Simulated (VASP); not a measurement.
# In in VASP: single point with PBE

Aim: the single point of In with PBE.

Everything below comes from runs of VASP 6.6.1. Logs are shortened: lines on timing, memory, paths and dates and some standing lists are left out, and cuts for length are marked.

## Step 1: The cell of the first run

The cell holds a sublattice, 1 atom: a = 3.810 Å, b = 3.810 Å, c = 3.810 Å, α = 90.00°, β = 90.00°, γ = 90.00°.

## Step 2: Single point, PBE

File INCAR:

```
SYSTEM = In
ALGO = Normal ; EDIFF = 1E-6
ENCUT = 400 ; GGA = PE
GGA_COMPAT = .FALSE. ; ISIF = 2
ISMEAR = 0 ; LASPH = .TRUE.
LCHARG = .FALSE. ; LREAL = .FALSE.
LWAVE = .FALSE. ; NBANDS = 12
NELM = 120 ; PREC = Accurate
SIGMA = 0.1
```

File KPOINTS:

```
k-points
0
G
  10 10 10
  0 0 0
```

File POSCAR:

```
In
1.0
    3.8100000000      0.0000000000      0.0000000000
    0.0000000000      3.8100000000      0.0000000000
    0.0000000000      0.0000000000      3.8100000000
In
1
Direct
    0.0000000000      0.0000000000      0.0000000000
```

Potentials or basis: VASP PAW PBE potentials, release 64 (In_d).

The run is started by

```bash
> cat potpaw_PBE.64/In_d/POTCAR > POTCAR
> mpirun -np 1 vasp_std > vasp.out
```

OUTCAR:

```text
SYSTEM = In
   EDIFF = 1E-6
   ENCUT = 400
   GGA = PE
   ISIF = 2
   ISMEAR = 0
   LASPH = .TRUE.
   LREAL = .FALSE.
   NELM = 120
   PREC = Accurate

 ion  position               nearest neighbor table
   1  0.000  0.000  0.000-

  LATTYP: Found a simple cubic cell.
 ALAT       =     3.8100000000

  Lattice vectors:

 A1 = (   3.8100000000,   0.0000000000,   0.0000000000)
 A2 = (   0.0000000000,   3.8100000000,   0.0000000000)
 A3 = (   0.0000000000,   0.0000000000,   3.8100000000)

Analysis of symmetry for initial positions (statically):
=====================================================================
 Subroutine PRICEL returns:
 Original cell was already a primitive cell.

 Routine SETGRP: Setting up the symmetry group for a
 simple cubic supercell.

 Subroutine GETGRP returns: Found 48 space group operations
 (whereof 48 operations were pure point group operations)
 out of a pool of 48 trial point group operations.

The static configuration has the point symmetry O_h .

Analysis of symmetry for dynamics (positions and initial velocities):
=====================================================================
 Subroutine PRICEL returns:
 Original cell was already a primitive cell.

 Routine SETGRP: Setting up the symmetry group for a
 simple cubic supercell.

 Subroutine GETGRP returns: Found 48 space group operations
 (whereof 48 operations were pure point group operations)
 out of a pool of 48 trial point group operations.

The dynamic configuration has the point symmetry O_h .

 Subroutine INISYM returns: Found 48 space group operations
 (whereof 48 operations are pure point group operations),
 and found     1 'primitive' translations

----------------------------------------------------------------------------------------

                                     Primitive cell

  volume of cell :      55.3063

  direct lattice vectors                    reciprocal lattice vectors
     3.810000000  0.000000000  0.000000000     0.262467192  0.000000000  0.000000000
     0.000000000  3.810000000  0.000000000     0.000000000  0.262467192  0.000000000
     0.000000000  0.000000000  3.810000000     0.000000000  0.000000000  0.262467192

  length of vectors
     3.810000000  3.810000000  3.810000000     0.262467192  0.262467192  0.262467192

  position of ions in fractional coordinates (direct lattice)
     0.000000000  0.000000000  0.000000000

  ion indices of the primitive-cell ions
   primitive index   ion index
                 1           1

----------------------------------------------------------------------------------------

 KPOINTS: k-points

Automatic generation of k-mesh.
 Grid dimensions read from file:
 generate k-points for:   10   10   10

 Generating k-lattice:

  Cartesian coordinates                     Fractional coordinates (reciprocal lattice)
     0.026246719  0.000000000  0.000000000     0.100000000  0.000000000  0.000000000
     0.000000000  0.026246719  0.000000000     0.000000000  0.100000000  0.000000000
     0.000000000  0.000000000  0.026246719     0.000000000  0.000000000  0.100000000

  Length of vectors
     0.026246719  0.026246719  0.026246719

  Shift w.r.t. Gamma in fractional coordinates (k-lattice)
     0.000000000  0.000000000  0.000000000

 Subroutine IBZKPT returns following result:
 ===========================================

 Found     56 irreducible k-points:

 Following reciprocal coordinates:
            Coordinates               Weight
  0.000000  0.000000  0.000000      1.000000
  0.100000  0.000000  0.000000      6.000000
  0.200000  0.000000  0.000000      6.000000
  0.300000  0.000000  0.000000      6.000000
  0.400000  0.000000  0.000000      6.000000
  0.500000  0.000000  0.000000      3.000000
[... 16 lines left out ...]
  0.200000  0.100000  0.100000     24.000000
  0.300000  0.100000  0.100000     24.000000
 [... further k-points ...]
   k-points           NKPTS =     56   k-points in BZ     NKDIM =     56   number of bands    NBANDS=     12
   number of dos      NEDOS =    301   number of ions     NIONS =      1
   total plane-waves  NPLWV =  21952
   dimension x,y,z NGX =    28 NGY =   28 NGZ =   28
   dimension x,y,z NGXF=    56 NGYF=   56 NGZF=   56
   ions per type =               1
   NGX,Y,Z   is equivalent  to a cutoff of  12.22, 12.22, 12.22 a.u.
   NGXF,Y,Z  is equivalent  to a cutoff of  24.44, 24.44, 24.44 a.u.
 SYSTEM =  In
   PREC   = accura    normal or accurate (medium, high low for compatibility)
   ISTART =      0    job   : 0-new  1-cont  2-samecut
   ICHARG =      2    charge: 1-file 2-atom 10-const
   ISPIN  =      1    spin polarized calculation?
   LNONCOLLINEAR =      F non collinear calculations
   LSORBIT =      F    spin-orbit coupling
   LASPH  =      T    aspherical Exc in radial PAW
   ENCUT  =  400.0 eV  29.40 Ry    5.42 a.u.   6.21  6.21  6.21*2*pi/ulx,y,z
   NELM   =    120;   NELMIN=  2; NELMDL= -5     # of ELM steps
   EDIFF  = 0.1E-05   stopping-criterion for ELM
   LREAL  =      F    real-space projection
[... 7 lines left out ...]
   TEBEG  =    0.0;   TEEND  =   0.0 temperature during run
   PSTRESS=    0.0 pullay stress
   NELECT =      13.0000    total number of electrons
   NUPDOWN=      -1.0000    fix difference up-down
   EMIN   =  10.00;   EMAX   =-10.00  energy-range for DOS
   EFERMI =   0.00;   METHOD = LEGACY
   ISMEAR =     0;   SIGMA  =   0.10  broadening in eV -4-tet -1-fermi 0-gaus
   EFERMI_NEDOS =   21; number of points for ismear=-14 and -15
   IALGO  =     38    algorithm
   IMIX   =      4    mixing-type and parameters
     AMIX     =   0.40;   BMIX     =  1.00
     AMIX_MAG =   1.60;   BMIX_MAG =  1.00
  volume/ion in A,a.u.               =      55.31       373.23
  Fermi-wavevector in a.u.,A,eV,Ry     =   1.010332  1.909252 13.888442  1.020772
  Thomas-Fermi vector in A             =   2.143315
   LORBIT       =      0    0 simple, 1 ext, 2 COOP (PROOUT), +10 PAW based schemes
   GGA     = PE    functional components
   LHFCALC =     F    Hartree Fock is set to
   AEXX    =    0.0000 exact exchange contribution
   IVDW    =     0    specifies the selected vdW correction
   LEPSILON=     F    determine dielectric tensor
   LRPA    =     F    only Hartree local field effects (RPA)
 non-spin polarized calculation
 Gauss-broadening in eV      SIGMA  =   0.10
  energy-cutoff  :      400.00
  volume of cell :       55.31
 maximum number of plane-waves:      1024
 NGX is ok and might be reduce to    28
   NGX = 13   NGY = 13   NGZ = 13

 number of electron      12.9999990 magnetization

 Free energy of the ion-electron system (eV)
  ---------------------------------------------------
  ext. energy  EPLUGINS =         0.00000000
  ---------------------------------------------------
  free energy    TOTEN  =        -1.87587972 eV

  energy without entropy =       -1.86865699  energy(sigma->0) =       -1.87226836

 E-fermi :   1.8402     XC(G=0):  -7.0810

 val. band max:        1.7973418511   @ k =   0.4000   0.3000   0.2000
 cond. band min:       1.8625409656   @ k =   0.4000   0.4000   0.0000
 fundamental gap:      0.0651991145
 Fermi energy:         1.8401789450

 k-point     1 :       0.0000    0.0000    0.0000
  band No.  band energies     occupation
      1     -13.0554      2.00000
      2     -13.0554      2.00000
      3     -12.9475      2.00000
      4     -12.9475      2.00000
      5     -12.9475      2.00000
      6      -4.6105      2.00000
      7       5.9273      0.00000
      8       5.9273      0.00000
      9       5.9273      0.00000
     10       8.1465      0.00000
     11       8.8891      0.00000
     12       8.8891      0.00000

 k-point     2 :       0.1000    0.0000    0.0000
  band No.  band energies     occupation
      1     -13.0549      2.00000
      2     -13.0467      2.00000
      3     -12.9501      2.00000
      4     -12.9501      2.00000
      5     -12.9473      2.00000
      6      -4.5207      2.00000
      7       4.8546      0.00000
      8       6.0149      0.00000
      9       6.0149      0.00000
     10       8.4237      0.00000
     11       8.9766      0.00000
     12       9.9598      0.00000

 k-point     3 :       0.2000    0.0000    0.0000
  band No.  band energies     occupation
      1     -13.0538      2.00000
      2     -13.0240      2.00000
      3     -12.9570      2.00000
      4     -12.9570      2.00000
      5     -12.9467      2.00000
      6      -4.2581      2.00000
      7       3.2373      0.00000
      8       6.2633      0.00000
      9       6.2633      0.00000
     10       8.7376      0.00000
     11       9.2376      0.00000
     12      12.0239      0.00000
[... 286 lines left out ...]
 k-point    23 :       0.2000    0.1000    0.1000
  band No.  band energies     occupation
      1     -13.0405      2.00000
      2     -13.0188      2.00000
      3     -12.9598      2.00000
      4     -12.9595      2.00000
      5     -12.9520      2.00000
      6      -4.0789      2.00000
      7       3.4198      0.00000
      8       5.2653      0.00000
      9       5.3283      0.00000
     10       9.9707      0.00000
     11      10.4985      0.00000
     12      11.9860      0.00000

 k-point    24 :       0.3000    0.1000    0.1000
  band No.  band energies     occupation
      1     -13.0392      2.00000
      2     -12.9905      2.00000
      3     -12.9685      2.00000
      4     -12.9682      2.00000
      5     -12.9513      2.00000
      6      -3.6754      2.00000
      7       1.9655      0.07632
      8       5.6639      0.00000
      9       5.7017      0.00000
     10      10.0861      0.00000
     11      10.7785      0.00000
     12      11.7638      0.00000

 [... further k-points ...]
[... 5 lines left out ...]
  --------------------------------------------------------------------------------------
  -------------------------------------------------------------------------------------
  Total       -1.3638392     -1.3638392     -1.3638392     -0.0000000     -0.0000000     -0.0000000
  in kB      -39.5092521    -39.5092521    -39.5092521     -0.0000000     -0.0000000     -0.0000000
  external PRESSURE =     -39.5092521 kB  Pullay stress =       0.0000000 kB

 VOLUME and BASIS-vectors are now :
 -----------------------------------------------------------------------------
  energy-cutoff  :      400.00
  volume of cell :       55.31
      direct lattice vectors                 reciprocal lattice vectors
     3.810000000  0.000000000  0.000000000     0.262467192  0.000000000  0.000000000
     0.000000000  3.810000000  0.000000000     0.000000000  0.262467192  0.000000000
     0.000000000  0.000000000  3.810000000     0.000000000  0.000000000  0.262467192

 POSITION                                       TOTAL-FORCE (eV/Angst)
 -----------------------------------------------------------------------------------
      0.00000      0.00000      0.00000         0.000000      0.000000      0.000000
 -----------------------------------------------------------------------------------
    total drift:                               -0.000000     -0.000000     -0.000000

  FREE ENERGIE OF THE ION-ELECTRON SYSTEM (eV)
  ---------------------------------------------------
  free  energy   TOTEN  =        -1.8758797247 eV

  energy  without entropy=       -1.8686569895  energy(sigma->0) =       -1.87226836
```

Run time: 17 s. Hardware: 1 thread of Intel Xeon Platinum 8175M at 2.50GHz (Skylake/Cascade Lake), shared host; peak memory 0.16 GiB.

Results:

```yaml
Free_energy: -1.8759 eV
Pressure: -4.0 GPa
```

Levels at points of the mesh, in eV from the Fermi level:
```csv
k point,band 2,band 3,band 4,band 5,band 6,band 7,band 8,band 9,band 10,band 11
"(0.00, 0.00, 0.00)",-14.90,-14.79,-14.79,-14.79,-6.45,4.09,4.09,4.09,6.31,7.05
"(0.50, 0.00, 0.00)",-14.82,-14.82,-14.80,-14.79,-5.02,-1.60,5.29,5.29,8.78,8.86
"(0.50, 0.50, 0.00)",-14.85,-14.81,-14.81,-14.75,-3.60,-0.21,-0.21,3.40,6.44,10.92
"(0.50, 0.50, 0.50)",-14.85,-14.85,-14.75,-14.75,-2.15,1.06,1.06,1.06,5.35,5.35
```

Caveat: spin-orbit coupling is left out, which moves the levels of the heavy elements.
